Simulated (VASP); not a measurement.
# SiGe (C222) in VASP: single point with PBE

Aim: the single point of SiGe with PBE.

All numbers are computed with VASP 6.6.1; they aren't measurements. Logs are shortened: lines on timing, memory, paths and dates and some standing lists are left out, and cuts for length are marked.

### Step 1. The cell of the first run

It takes space group C222 (No. 21, orthorhombic). The conventional cell has a = 3.957 Å, b = 6.947 Å, c = 8.668 Å, α = 90.00°, β = 90.00°, γ = 90.00°. Si (site symmetry 2) has 4 Ge at 2.45 to 2.47 Å within 3.2 Å. Si (site symmetry 222) has 4 Ge at 2.46 Å within 3.3 Å. Ge (site symmetry 2) has 4 Si at 2.45 to 2.46 Å within 3.2 Å. Ge (site symmetry 222) has 4 Si at 2.47 Å within 3.3 Å.

### Step 2. Single point, PBE

INCAR

```
PREC = Accurate ; ENCUT = 520
EDIFF = 1E-6 ; ISMEAR = 0
SIGMA = 0.1 ; LREAL = F
LASPH = T ; NELM = 100
ALGO = Normal ; ISIF = 2
LWAVE = F ; LCHARG = F
GGA = PE ; NBANDS = 36
```

KPOINTS

```
Automatic mesh
0
Gamma
  12 12 6
```

POSCAR

```
SiGe
1.0
    1.9787328505     -3.4736426624      0.0000000000
    1.9787328505      3.4736426624      0.0000000000
    0.0000000000      0.0000000000      8.6678751918
Si Ge
3 3
Direct
    0.0000000000      0.5000000000      0.3332109878
    0.5000000000      0.0000000000      0.6667890122
    0.5000000000      0.5000000000      0.0000000000
    0.5000000000      0.0000000000      0.1660823733
    0.0000000000      0.5000000000      0.8339176267
    0.0000000000      0.0000000000      0.5000000000
```

Potentials or basis: VASP PAW PBE potentials, release 64 (Si, Ge_d).

Launch:

```sh
$ cat potpaw_PBE.64/Si/POTCAR potpaw_PBE.64/Ge_d/POTCAR > POTCAR
$ mpirun -np 1 vasp_std > vasp.out
```

OUTCAR:

```text
PREC = Accurate
   ENCUT = 520
   EDIFF = 1E-6
   ISMEAR = 0
   LREAL = F
   LASPH = T
   NELM = 100
   ISIF = 2
   GGA = PE

 ion  position               nearest neighbor table
   1  0.000  0.500  0.333-   4 2.45   4 2.45   6 2.47   6 2.47
   2  0.500  0.000  0.667-   5 2.45   5 2.45   6 2.47   6 2.47
   3  0.500  0.500  0.000-   4 2.46   5 2.46   4 2.46   5 2.46
   4  0.500  0.000  0.166-   1 2.45   1 2.45   3 2.46   3 2.46
   5  0.000  0.500  0.834-   2 2.45   2 2.45   3 2.46   3 2.46
   6  0.000  0.000  0.500-   1 2.47   2 2.47   1 2.47   2 2.47

  LATTYP: Found a base centered orthorhombic cell.
 ALAT       =     3.9574657010
 B/A-ratio  =     1.7554884488
 C/A-ratio  =     2.1902590816

  Lattice vectors:

 A1 = (   1.9787328505,  -3.4736426624,   0.0000000000)
 A2 = (   1.9787328505,   3.4736426624,   0.0000000000)
 A3 = (   0.0000000000,   0.0000000000,   8.6678751918)

Analysis of symmetry for initial positions (statically):
=====================================================================
 Subroutine PRICEL returns:
 Original cell was already a primitive cell.

 Routine SETGRP: Setting up the symmetry group for a
 base centered orthorhombic supercell.

 Subroutine GETGRP returns: Found  4 space group operations
 (whereof  4 operations were pure point group operations)
 out of a pool of  8 trial point group operations.

The static configuration has the point symmetry D_2 .

Analysis of symmetry for dynamics (positions and initial velocities):
=====================================================================
 Subroutine PRICEL returns:
 Original cell was already a primitive cell.

 Routine SETGRP: Setting up the symmetry group for a
 base centered orthorhombic supercell.

 Subroutine GETGRP returns: Found  4 space group operations
 (whereof  4 operations were pure point group operations)
 out of a pool of  8 trial point group operations.

The dynamic configuration has the point symmetry D_2 .

 Subroutine INISYM returns: Found  4 space group operations
 (whereof  4 operations are pure point group operations),
 and found     1 'primitive' translations

----------------------------------------------------------------------------------------

                                     Primitive cell

  volume of cell :     119.1557

  direct lattice vectors                    reciprocal lattice vectors
     1.978732850 -3.473642662  0.000000000     0.252686966 -0.143941116  0.000000000
     1.978732850  3.473642662  0.000000000     0.252686966  0.143941116  0.000000000
     0.000000000  0.000000000  8.667875192     0.000000000  0.000000000  0.115368528

  length of vectors
     3.997696467  3.997696467  8.667875192     0.290808782  0.290808782  0.115368528

  position of ions in fractional coordinates (direct lattice)
     0.000000000  0.500000000  0.333210988
     0.500000000  0.000000000  0.666789012
     0.500000000  0.500000000  0.000000000
     0.500000000  0.000000000  0.166082373
     0.000000000  0.500000000  0.833917627
     0.000000000  0.000000000  0.500000000

  ion indices of the primitive-cell ions
   primitive index   ion index
                 1           1
                 2           2
                 3           3
                 4           4
                 5           5
                 6           6

----------------------------------------------------------------------------------------

 KPOINTS: Automatic mesh

Automatic generation of k-mesh.
 Grid dimensions read from file:
 generate k-points for:   12   12    6

 Generating k-lattice:

  Cartesian coordinates                     Fractional coordinates (reciprocal lattice)
     0.021057247 -0.011995093  0.000000000     0.083333333  0.000000000  0.000000000
     0.021057247  0.011995093  0.000000000     0.000000000  0.083333333  0.000000000
     0.000000000  0.000000000  0.019228088     0.000000000  0.000000000  0.166666667

  Length of vectors
     0.024234065  0.024234065  0.019228088

  Shift w.r.t. Gamma in fractional coordinates (k-lattice)
     0.000000000  0.000000000  0.000000000

 Subroutine IBZKPT returns following result:
 ===========================================

 Found    172 irreducible k-points:

 Following reciprocal coordinates:
            Coordinates               Weight
  0.000000  0.000000  0.000000      1.000000
  0.083333  0.000000  0.000000      4.000000
  0.166667  0.000000  0.000000      4.000000
  0.250000  0.000000  0.000000      4.000000
  0.333333  0.000000  0.000000      4.000000
  0.416667  0.000000  0.000000      4.000000
[... 16 lines left out ...]
  0.500000  0.166667  0.000000      4.000000
 -0.416667  0.166667  0.000000      4.000000
 [... further k-points ...]
   k-points           NKPTS =    172   k-points in BZ     NKDIM =    172   number of bands    NBANDS=     36
   number of dos      NEDOS =    301   number of ions     NIONS =      6
   total plane-waves  NPLWV =  57600
   dimension x,y,z NGX =    30 NGY =   30 NGZ =   64
   dimension x,y,z NGXF=    60 NGYF=   60 NGZF=  128
   ions per type =               3   3
   NGX,Y,Z   is equivalent  to a cutoff of  12.48, 12.48, 12.27 a.u.
   NGXF,Y,Z  is equivalent  to a cutoff of  24.95, 24.95, 24.55 a.u.
 SYSTEM =  unknown system
   PREC   = accura    normal or accurate (medium, high low for compatibility)
   ISTART =      0    job   : 0-new  1-cont  2-samecut
   ICHARG =      2    charge: 1-file 2-atom 10-const
   ISPIN  =      1    spin polarized calculation?
   LNONCOLLINEAR =      F non collinear calculations
   LSORBIT =      F    spin-orbit coupling
   LASPH  =      T    aspherical Exc in radial PAW
   ENCUT  =  520.0 eV  38.22 Ry    6.18 a.u.   7.43  7.43 16.12*2*pi/ulx,y,z
   NELM   =    100;   NELMIN=  2; NELMDL= -5     # of ELM steps
   EDIFF  = 0.1E-05   stopping-criterion for ELM
   LREAL  =      F    real-space projection
   EDIFFG = 0.1E-04   stopping-criterion for IOM
   NSW    =      0    number of steps for IOM
   IBRION =     -1    ionic relax: 0-MD 1-quasi-New 2-CG
   NFREE  =      0    steps in history (QN), initial steepest desc. (CG)
   ISIF   =      2    stress and relaxation
   ISYM   =      2    0-nonsym 1-usesym 2-fastsym
   POTIM  = 0.5000    time-step for ionic-motion
   TEBEG  =    0.0;   TEEND  =   0.0 temperature during run
   PSTRESS=    0.0 pullay stress
   NELECT =      54.0000    total number of electrons
   NUPDOWN=      -1.0000    fix difference up-down
   EMIN   =  10.00;   EMAX   =-10.00  energy-range for DOS
   EFERMI =   0.00;   METHOD = LEGACY
   ISMEAR =     0;   SIGMA  =   0.10  broadening in eV -4-tet -1-fermi 0-gaus
   EFERMI_NEDOS =   21; number of points for ismear=-14 and -15
   IALGO  =     38    algorithm
   IMIX   =      4    mixing-type and parameters
     AMIX     =   0.40;   BMIX     =  1.00
     AMIX_MAG =   1.60;   BMIX_MAG =  1.00
  volume/ion in A,a.u.               =      19.86       134.02
  Fermi-wavevector in a.u.,A,eV,Ry     =   1.257480  2.376293 21.514295  1.581256
  Thomas-Fermi vector in A             =   2.391137
   LORBIT       =      0    0 simple, 1 ext, 2 COOP (PROOUT), +10 PAW based schemes
   GGA     = PE    functional components
   LHFCALC =     F    Hartree Fock is set to
   AEXX    =    0.0000 exact exchange contribution
   IVDW    =     0    specifies the selected vdW correction
   LEPSILON=     F    determine dielectric tensor
   LRPA    =     F    only Hartree local field effects (RPA)
 non-spin polarized calculation
 Gauss-broadening in eV      SIGMA  =   0.10
  energy-cutoff  :      520.00
  volume of cell :      119.16
 maximum number of plane-waves:      3242
 NGX is ok and might be reduce to    30
   NGX = 15   NGY = 15   NGZ = 33

 number of electron      54.0000024 magnetization

 Free energy of the ion-electron system (eV)
  ---------------------------------------------------
  ext. energy  EPLUGINS =         0.00000000
  ---------------------------------------------------
  free energy    TOTEN  =       -28.06324709 eV

  energy without entropy =      -28.06033641  energy(sigma->0) =      -28.06179175

 E-fermi :   6.2784     XC(G=0): -10.2329

 val. band max:        6.2386089094   @ k =  -0.3333   0.3333   0.0000
 cond. band min:       6.2805034988   @ k =  -0.0833   0.0833   0.3333
 fundamental gap:      0.0418945894
 Fermi energy:         6.2784402230

 k-point     1 :       0.0000    0.0000    0.0000
  band No.  band energies     occupation
      1     -18.4288      2.00000
      2     -18.4095      2.00000
      3     -18.4081      2.00000
      4     -18.4053      2.00000
      5     -18.4019      2.00000
      6     -18.3689      2.00000
[... 28 lines left out ...]
     35      10.7812      0.00000
     36      10.8194      0.00000

 k-point     2 :       0.0833    0.0000    0.0000
  band No.  band energies     occupation
      1     -18.4290      2.00000
      2     -18.4094      2.00000
      3     -18.4082      2.00000
      4     -18.4051      2.00000
      5     -18.4016      2.00000
      6     -18.3690      2.00000
[... 28 lines left out ...]
     35      10.0780      0.00000
     36      11.1753      0.00000

 k-point     3 :       0.1667    0.0000    0.0000
  band No.  band energies     occupation
      1     -18.4294      2.00000
      2     -18.4093      2.00000
      3     -18.4086      2.00000
      4     -18.4045      2.00000
      5     -18.4008      2.00000
      6     -18.3693      2.00000
[... 28 lines left out ...]
     35      10.3917      0.00000
     36      10.6760      0.00000

 k-point     4 :       0.2500    0.0000    0.0000
  band No.  band energies     occupation
      1     -18.4300      2.00000
      2     -18.4096      2.00000
      3     -18.4090      2.00000
      4     -18.4037      2.00000
      5     -18.3994      2.00000
      6     -18.3694      2.00000
[... 28 lines left out ...]
     35      10.8085      0.00000
     36      11.6452      0.00000

 k-point     5 :       0.3333    0.0000    0.0000
  band No.  band energies     occupation
      1     -18.4305      2.00000
      2     -18.4100      2.00000
      3     -18.4093      2.00000
      4     -18.4029      2.00000
      5     -18.3979      2.00000
      6     -18.3691      2.00000
[... 655 lines left out ...]
 k-point    22 :       0.4167    0.1667    0.0000
  band No.  band energies     occupation
      1     -18.4315      2.00000
      2     -18.4107      2.00000
      3     -18.4078      2.00000
      4     -18.4024      2.00000
      5     -18.3969      2.00000
      6     -18.3679      2.00000
[... 28 lines left out ...]
     35      12.3704      0.00000
     36      12.9185      0.00000

 k-point    23 :       0.5000    0.1667    0.0000
  band No.  band energies     occupation
      1     -18.4316      2.00000
      2     -18.4103      2.00000
      3     -18.4075      2.00000
      4     -18.4032      2.00000
      5     -18.3968      2.00000
      6     -18.3687      2.00000
[... 28 lines left out ...]
     35      11.7560      0.00000
     36      12.3572      0.00000

 k-point    24 :      -0.4167    0.1667    0.0000
  band No.  band energies     occupation
      1     -18.4314      2.00000
      2     -18.4097      2.00000
      3     -18.4071      2.00000
      4     -18.4041      2.00000
      5     -18.3974      2.00000
      6     -18.3691      2.00000
[... 28 lines left out ...]
     35      10.6924      0.00000
     36      11.2536      0.00000

 [... further k-points ...]
[... 5 lines left out ...]
  --------------------------------------------------------------------------------------
  -------------------------------------------------------------------------------------
  Total       -0.0622256     -0.0641020     -0.0612457      0.0000000      0.0000000      0.0000000
  in kB       -0.8366903     -0.8619199     -0.8235147      0.0000000      0.0000000      0.0000000
  external PRESSURE =      -0.8407083 kB  Pullay stress =       0.0000000 kB

 VOLUME and BASIS-vectors are now :
 -----------------------------------------------------------------------------
  energy-cutoff  :      520.00
  volume of cell :      119.16
      direct lattice vectors                 reciprocal lattice vectors
     1.978732850 -3.473642662  0.000000000     0.252686966 -0.143941116  0.000000000
     1.978732850  3.473642662  0.000000000     0.252686966  0.143941116  0.000000000
     0.000000000  0.000000000  8.667875192     0.000000000  0.000000000  0.115368528

 POSITION                                       TOTAL-FORCE (eV/Angst)
 -----------------------------------------------------------------------------------
      0.98937      1.73682      2.88823         0.000000      0.000000     -0.001869
      0.98937     -1.73682      5.77964        -0.000000      0.000000      0.001869
      1.97873      0.00000      0.00000         0.000000     -0.000000      0.000000
      0.98937     -1.73682      1.43958         0.000000      0.000000      0.002768
      0.98937      1.73682      7.22829         0.000000      0.000000     -0.002768
      0.00000      0.00000      4.33394         0.000000      0.000000      0.000000
 -----------------------------------------------------------------------------------
    total drift:                                0.000000      0.000001      0.000000

  FREE ENERGIE OF THE ION-ELECTRON SYSTEM (eV)
  ---------------------------------------------------
  free  energy   TOTEN  =       -28.0632470899 eV

  energy  without entropy=      -28.0603364097  energy(sigma->0) =      -28.06179175
```

Wall time 6.6 min (1 thread of Intel Xeon Platinum 8559C (Emerald Rapids), shared host); peak memory 0.63 GiB.

Results:

```
Free energy            : -28.0632 eV
Pressure               : -0.1 GPa
Band gap on the k mesh : zero (band 27 reaches 6.60 eV, above the bottom of band 28 at 5.72 eV)
```

Forces in eV/Å, atoms in the order of the input:
```
Si   0.000  0.000 -0.002
Si   0.000  0.000  0.002
Si   0.000  0.000  0.000
Ge   0.000  0.000  0.003
Ge   0.000  0.000 -0.003
Ge   0.000  0.000  0.000
```
